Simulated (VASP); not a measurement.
# Sn3Te (Pm-3m) in VASP: notebook

Sn3Te is run at these levels: PBEsol; tasks: single point.

Everything below comes from runs of VASP 6.6.1. Logs are shortened: lines on timing, memory, paths and dates and some standing lists are left out, and cuts for length are marked.

### Step 1. The cell of the first run

It takes space group Pm-3m (No. 221, cubic). The conventional cell has a = 5.918 Å, b = 5.918 Å, c = 5.918 Å, α = 90.00°, β = 90.00°, γ = 90.00°. Within 3.9 Å of Te (site symmetry m-3m) lie 6 Sn at 2.96 Å. Within 3.9 Å of Sn (site symmetry 4/mmm) lie 2 Te at 2.96 Å.

### Step 2. Single point, PBEsol

Contents of INCAR:

```
PREC = Accurate
ENCUT = 500
EDIFF = 1E-6
ISMEAR = -1
SIGMA = 0.05
LREAL = F
LASPH = T
NELM = 120
ALGO = Normal
ISIF = 2
LWAVE = F
LCHARG = F
GGA = PS
NBANDS = 32
GGA_COMPAT = F
```

Contents of KPOINTS:

```
Automatic mesh
0
Gamma
  5 5 5
```

Contents of POSCAR:

```
Sn3Te
1.0
    5.9176031480      0.0000000000      0.0000000000
    0.0000000000      5.9176031480      0.0000000000
    0.0000000000      0.0000000000      5.9176031480
Te Sn
1 3
Direct
    0.0000000000      0.0000000000      0.0000000000
    0.5000000000      0.0000000000      0.0000000000
    0.0000000000      0.0000000000      0.5000000000
    0.0000000000      0.5000000000      0.0000000000
```

Potentials or basis: VASP PAW PBE potentials, release 64 (Te, Sn_d).

Run with:

```
> cat potpaw_PBE.64/Te/POTCAR potpaw_PBE.64/Sn_d/POTCAR > POTCAR
> mpirun -np 1 vasp_std > vasp.out
```

OUTCAR:

```text
PREC = Accurate
   ENCUT = 500
   EDIFF = 1E-6
   ISMEAR = -1
   LREAL = F
   LASPH = T
   NELM = 120
   ISIF = 2
   GGA = PS

 ion  position               nearest neighbor table
   1  0.000  0.000  0.000-   2 2.96   3 2.96   4 2.96   3 2.96   4 2.96   2 2.96
   2  0.500  0.000  0.000-   1 2.96   1 2.96
   3  0.000  0.000  0.500-   1 2.96   1 2.96
   4  0.000  0.500  0.000-   1 2.96   1 2.96

  LATTYP: Found a simple cubic cell.
 ALAT       =     5.9176031480

  Lattice vectors:

 A1 = (   5.9176031480,   0.0000000000,   0.0000000000)
 A2 = (   0.0000000000,   5.9176031480,   0.0000000000)
 A3 = (   0.0000000000,   0.0000000000,   5.9176031480)

Analysis of symmetry for initial positions (statically):
=====================================================================
 Subroutine PRICEL returns:
 Original cell was already a primitive cell.

 Routine SETGRP: Setting up the symmetry group for a
 simple cubic supercell.

 Subroutine GETGRP returns: Found 48 space group operations
 (whereof 48 operations were pure point group operations)
 out of a pool of 48 trial point group operations.

The static configuration has the point symmetry O_h .

Analysis of symmetry for dynamics (positions and initial velocities):
=====================================================================
 Subroutine PRICEL returns:
 Original cell was already a primitive cell.

 Routine SETGRP: Setting up the symmetry group for a
 simple cubic supercell.

 Subroutine GETGRP returns: Found 48 space group operations
 (whereof 48 operations were pure point group operations)
 out of a pool of 48 trial point group operations.

The dynamic configuration has the point symmetry O_h .

 Subroutine INISYM returns: Found 48 space group operations
 (whereof 48 operations are pure point group operations),
 and found     1 'primitive' translations

----------------------------------------------------------------------------------------

                                     Primitive cell

  volume of cell :     207.2228

  direct lattice vectors                    reciprocal lattice vectors
     5.917603148  0.000000000  0.000000000     0.168987337  0.000000000  0.000000000
     0.000000000  5.917603148  0.000000000     0.000000000  0.168987337  0.000000000
     0.000000000  0.000000000  5.917603148     0.000000000  0.000000000  0.168987337

  length of vectors
     5.917603148  5.917603148  5.917603148     0.168987337  0.168987337  0.168987337

  position of ions in fractional coordinates (direct lattice)
     0.000000000  0.000000000  0.000000000
     0.500000000  0.000000000  0.000000000
     0.000000000  0.000000000  0.500000000
     0.000000000  0.500000000  0.000000000

  ion indices of the primitive-cell ions
   primitive index   ion index
                 1           1
                 2           2
                 3           3
                 4           4

----------------------------------------------------------------------------------------

 KPOINTS: Automatic mesh

Automatic generation of k-mesh.
 Grid dimensions read from file:
 generate k-points for:    5    5    5

 Generating k-lattice:

  Cartesian coordinates                     Fractional coordinates (reciprocal lattice)
     0.033797467  0.000000000  0.000000000     0.200000000  0.000000000  0.000000000
     0.000000000  0.033797467  0.000000000     0.000000000  0.200000000  0.000000000
     0.000000000  0.000000000  0.033797467     0.000000000  0.000000000  0.200000000

  Length of vectors
     0.033797467  0.033797467  0.033797467

  Shift w.r.t. Gamma in fractional coordinates (k-lattice)
     0.000000000  0.000000000  0.000000000

 Subroutine IBZKPT returns following result:
 ===========================================

 Found     10 irreducible k-points:

 Following reciprocal coordinates:
            Coordinates               Weight
  0.000000  0.000000  0.000000      1.000000
  0.200000  0.000000  0.000000      6.000000
  0.400000  0.000000  0.000000      6.000000
  0.200000  0.200000  0.000000     12.000000
  0.400000  0.200000  0.000000     24.000000
  0.400000  0.400000  0.000000     12.000000
  0.200000  0.200000  0.200000      8.000000
  0.400000  0.200000  0.200000     24.000000
  0.400000  0.400000  0.200000     24.000000
  0.400000  0.400000  0.400000      8.000000
   k-points           NKPTS =     10   k-points in BZ     NKDIM =     10   number of bands    NBANDS=     32
   number of dos      NEDOS =    301   number of ions     NIONS =      4
   total plane-waves  NPLWV = 110592
   dimension x,y,z NGX =    48 NGY =   48 NGZ =   48
   dimension x,y,z NGXF=    96 NGYF=   96 NGZF=   96
   ions per type =               1   3
   NGX,Y,Z   is equivalent  to a cutoff of  13.48, 13.48, 13.48 a.u.
   NGXF,Y,Z  is equivalent  to a cutoff of  26.97, 26.97, 26.97 a.u.
 SYSTEM =  unknown system
   PREC   = accura    normal or accurate (medium, high low for compatibility)
   ISTART =      0    job   : 0-new  1-cont  2-samecut
   ICHARG =      2    charge: 1-file 2-atom 10-const
   ISPIN  =      1    spin polarized calculation?
   LNONCOLLINEAR =      F non collinear calculations
   LSORBIT =      F    spin-orbit coupling
   LASPH  =      T    aspherical Exc in radial PAW
   ENCUT  =  500.0 eV  36.75 Ry    6.06 a.u.  10.79 10.79 10.79*2*pi/ulx,y,z
   NELM   =    120;   NELMIN=  2; NELMDL= -5     # of ELM steps
   EDIFF  = 0.1E-05   stopping-criterion for ELM
   LREAL  =      F    real-space projection
   EDIFFG = 0.1E-04   stopping-criterion for IOM
   NSW    =      0    number of steps for IOM
   IBRION =     -1    ionic relax: 0-MD 1-quasi-New 2-CG
   NFREE  =      0    steps in history (QN), initial steepest desc. (CG)
   ISIF   =      2    stress and relaxation
   ISYM   =      2    0-nonsym 1-usesym 2-fastsym
   POTIM  = 0.5000    time-step for ionic-motion
   TEBEG  =    0.0;   TEEND  =   0.0 temperature during run
   PSTRESS=    0.0 pullay stress
   NELECT =      48.0000    total number of electrons
   NUPDOWN=      -1.0000    fix difference up-down
   EMIN   =  10.00;   EMAX   =-10.00  energy-range for DOS
   EFERMI =   0.00;   METHOD = LEGACY
   ISMEAR =    -1;   SIGMA  =   0.05  broadening in eV -4-tet -1-fermi 0-gaus
   EFERMI_NEDOS =   21; number of points for ismear=-14 and -15
   IALGO  =     38    algorithm
   IMIX   =      4    mixing-type and parameters
     AMIX     =   0.40;   BMIX     =  1.00
     AMIX_MAG =   1.60;   BMIX_MAG =  1.00
  volume/ion in A,a.u.               =      51.81       349.60
  Fermi-wavevector in a.u.,A,eV,Ry     =   1.005409  1.899947 13.753410  1.010847
  Thomas-Fermi vector in A             =   2.138086
   LORBIT       =      0    0 simple, 1 ext, 2 COOP (PROOUT), +10 PAW based schemes
   GGA     = PS    functional components
   LHFCALC =     F    Hartree Fock is set to
   AEXX    =    0.0000 exact exchange contribution
   IVDW    =     0    specifies the selected vdW correction
   LEPSILON=     F    determine dielectric tensor
   LRPA    =     F    only Hartree local field effects (RPA)
 non-spin polarized calculation
  energy-cutoff  :      500.00
  volume of cell :      207.22
 maximum number of plane-waves:      5277
 NGX is ok and might be reduce to    48

 number of electron      47.9999972 magnetization

 Free energy of the ion-electron system (eV)
  ---------------------------------------------------
  ext. energy  EPLUGINS =         0.00000000
  ---------------------------------------------------
  free energy    TOTEN  =       -12.79152944 eV

  energy without entropy =      -12.76899481  energy(sigma->0) =      -12.78026212

 E-fermi :   2.3716     XC(G=0):  -7.2910

 val. band max:        2.1236229253   @ k =   0.4000   0.2000   0.2000
 cond. band min:       2.4147524726   @ k =   0.4000   0.0000   0.0000
 fundamental gap:      0.2911295473
 Fermi energy:         2.3716483340

 k-point     1 :       0.0000    0.0000    0.0000
  band No.  band energies     occupation
      1     -19.3457      2.00000
      2     -19.3011      2.00000
      3     -19.3011      2.00000
      4     -19.2959      2.00000
      5     -19.2959      2.00000
      6     -19.2959      2.00000
[... 24 lines left out ...]
     31       6.5205      0.00000
     32       6.5205      0.00000

 k-point     2 :       0.2000    0.0000    0.0000
  band No.  band energies     occupation
      1     -19.3417      2.00000
      2     -19.3042      2.00000
      3     -19.3010      2.00000
      4     -19.2955      2.00000
      5     -19.2939      2.00000
      6     -19.2939      2.00000
[... 24 lines left out ...]
     31       6.8379      0.00000
     32       7.3258      0.00000

 k-point     3 :       0.4000    0.0000    0.0000
  band No.  band energies     occupation
      1     -19.3331      2.00000
      2     -19.3116      2.00000
      3     -19.3010      2.00000
      4     -19.2947      2.00000
      5     -19.2928      2.00000
      6     -19.2907      2.00000
[... 24 lines left out ...]
     31       7.0319      0.00000
     32       8.2855      0.00000

 k-point     4 :       0.2000    0.2000    0.0000
  band No.  band energies     occupation
      1     -19.3381      2.00000
      2     -19.3055      2.00000
      3     -19.3029      2.00000
      4     -19.2940      2.00000
      5     -19.2934      2.00000
      6     -19.2929      2.00000
[... 24 lines left out ...]
     31       6.9542      0.00000
     32       7.2935      0.00000

 k-point     5 :       0.4000    0.2000    0.0000
  band No.  band energies     occupation
      1     -19.3299      2.00000
      2     -19.3120      2.00000
      3     -19.3037      2.00000
      4     -19.2927      2.00000
      5     -19.2926      2.00000
      6     -19.2912      2.00000
[... 24 lines left out ...]
     31       7.5090      0.00000
     32       7.5650      0.00000

 k-point     6 :       0.4000    0.4000    0.0000
  band No.  band energies     occupation
      1     -19.3225      2.00000
      2     -19.3134      2.00000
      3     -19.3097      2.00000
      4     -19.2920      2.00000
      5     -19.2920      2.00000
      6     -19.2917      2.00000
[... 24 lines left out ...]
     31       7.3973      0.00000
     32       7.6055      0.00000

 k-point     7 :       0.2000    0.2000    0.2000
  band No.  band energies     occupation
      1     -19.3349      2.00000
      2     -19.3057      2.00000
      3     -19.3057      2.00000
      4     -19.2934      2.00000
      5     -19.2934      2.00000
      6     -19.2931      2.00000
[... 24 lines left out ...]
     31       6.7847      0.00000
     32       7.0852      0.00000

 k-point     8 :       0.4000    0.2000    0.2000
  band No.  band energies     occupation
      1     -19.3274      2.00000
      2     -19.3125      2.00000
      3     -19.3060      2.00000
      4     -19.2933      2.00000
      5     -19.2924      2.00000
      6     -19.2919      2.00000
[... 24 lines left out ...]
     31       6.9282      0.00000
     32       7.0459      0.00000

 k-point     9 :       0.4000    0.4000    0.2000
  band No.  band energies     occupation
      1     -19.3214      2.00000
      2     -19.3138      2.00000
      3     -19.3111      2.00000
      4     -19.2929      2.00000
      5     -19.2927      2.00000
      6     -19.2926      2.00000
[... 24 lines left out ...]
     31       6.3007      0.00000
     32       6.9830      0.00000

 k-point    10 :       0.4000    0.4000    0.4000
  band No.  band energies     occupation
      1     -19.3186      2.00000
      2     -19.3144      2.00000
      3     -19.3144      2.00000
      4     -19.2939      2.00000
      5     -19.2933      2.00000
      6     -19.2933      2.00000
[... 24 lines left out ...]
     31       4.7716      0.00000
     32       5.6339      0.00000

------------------------ aborting loop because EDIFF is reached ----------------------------------------

  FORCE on cell =-STRESS in cart. coord.  units (eV):
  Direction    XX          YY          ZZ          XY          YZ          ZX
  --------------------------------------------------------------------------------------
  -------------------------------------------------------------------------------------
  Total       -0.2907984     -0.2907984     -0.2907984      0.0000000      0.0000000     -0.0000000
  in kB       -2.2483562     -2.2483562     -2.2483562      0.0000000      0.0000000     -0.0000000
  external PRESSURE =      -2.2483562 kB  Pullay stress =       0.0000000 kB

 VOLUME and BASIS-vectors are now :
 -----------------------------------------------------------------------------
  energy-cutoff  :      500.00
  volume of cell :      207.22
      direct lattice vectors                 reciprocal lattice vectors
     5.917603148  0.000000000  0.000000000     0.168987337  0.000000000  0.000000000
     0.000000000  5.917603148  0.000000000     0.000000000  0.168987337  0.000000000
     0.000000000  0.000000000  5.917603148     0.000000000  0.000000000  0.168987337

 POSITION                                       TOTAL-FORCE (eV/Angst)
 -----------------------------------------------------------------------------------
      0.00000      0.00000      0.00000         0.000000      0.000000      0.000000
      2.95880      0.00000      0.00000         0.000000      0.000000      0.000000
      0.00000      0.00000      2.95880         0.000000      0.000000      0.000000
      0.00000      2.95880      0.00000         0.000000      0.000000      0.000000
 -----------------------------------------------------------------------------------
    total drift:                                0.000000      0.000000      0.000000

  FREE ENERGIE OF THE ION-ELECTRON SYSTEM (eV)
  ---------------------------------------------------
  free  energy   TOTEN  =       -12.7915294401 eV

  energy  without entropy=      -12.7689948055  energy(sigma->0) =      -12.78026212
```

Run time: 74 s. Hardware: 1 thread of Intel Xeon (Emerald Rapids), shared host; peak memory 0.33 GiB.

Results:

```
Free energy            : -12.7915 eV
Pressure               : -0.2 GPa
Band gap on the k mesh : zero (bands 24 and 25 overlap by 1.81 eV)
```

Levels at points of the mesh, in eV from the Fermi level:
| k point | band 21 | band 22 | band 23 | band 24 | band 25 | band 26 |
| --- | --- | --- | --- | --- | --- | --- |
| (0.00, 0.00, 0.00) | -4.74 | -4.74 | 0.85 | 0.85 | 0.85 | 1.02 |

Caveat: the PAW data sets were made with another functional, which shifts forces and pressure a little; spin-orbit coupling is left out, which moves the levels of the heavy elements.

### Step 3. Single point, PBEsol

This run uses another cell than the first one, of 51.29 Å³/atom.

Contents of INCAR:

```
PREC     = Accurate       # precision mode
ENCUT    = 500            # plane-wave cutoff, eV
EDIFF    = 1E-6           # SCF threshold, eV
ISMEAR   = -1             # smearing method
SIGMA    = 0.05           # smearing width, eV
LREAL    = False          # projectors in reciprocal space
LASPH    = True           # aspherical terms in the spheres
NELM     = 120            # most SCF steps
ALGO     = Normal         # electronic algorithm
ISIF     = 2              # what is computed and relaxed
LWAVE    = False          # write WAVECAR
LCHARG   = True           # write CHGCAR
GGA      = PS             # functional
LELF     = True           # ELF
LVHAR    = True         
NBANDS   = 32             # bands
GGA_COMPAT= False
```

Contents of KPOINTS:

```
regular mesh
0
Gamma
  5 5 5
```

Contents of POSCAR:

```
Sn3Te
1.0
    5.8980082921      0.0000000000      0.0000000000
    0.0000000000      5.8980082921      0.0000000000
    0.0000000000      0.0000000000      5.8980082921
Te Sn
1 3
Direct
    0.0000000000      0.0000000000      0.0000000000
    0.5000000000      0.0000000000      0.0000000000
    0.0000000000      0.0000000000      0.5000000000
    0.0000000000      0.5000000000      0.0000000000
```

Potentials or basis: VASP PAW PBE potentials, release 64 (Te, Sn_d).

Run with:

```
> cat potpaw_PBE.64/Te/POTCAR potpaw_PBE.64/Sn_d/POTCAR > POTCAR
> mpirun -np 1 vasp_std > vasp.out
```

Wall time 2.2 min (1 thread of Intel Xeon (Emerald Rapids), shared host); peak memory 0.33 GiB.

Results (log left out):

```
Free energy            : -12.7925 eV
Pressure               : 0.0 GPa
Band gap on the k mesh : zero (bands 24 and 25 overlap by 1.80 eV)
```

Levels at points of the mesh, in eV from the Fermi level:
```
           k point  band 21  band 22  band 23  band 24  band 25  band 26
(0.00, 0.00, 0.00)    -4.78    -4.78     0.86     0.86     0.86     1.04
```

Caveat: the PAW data sets were made with another functional, which shifts forces and pressure a little; spin-orbit coupling is left out, which moves the levels of the heavy elements.

The gap in the log of VASP goes by the Fermi energy; the results here count the filled bands.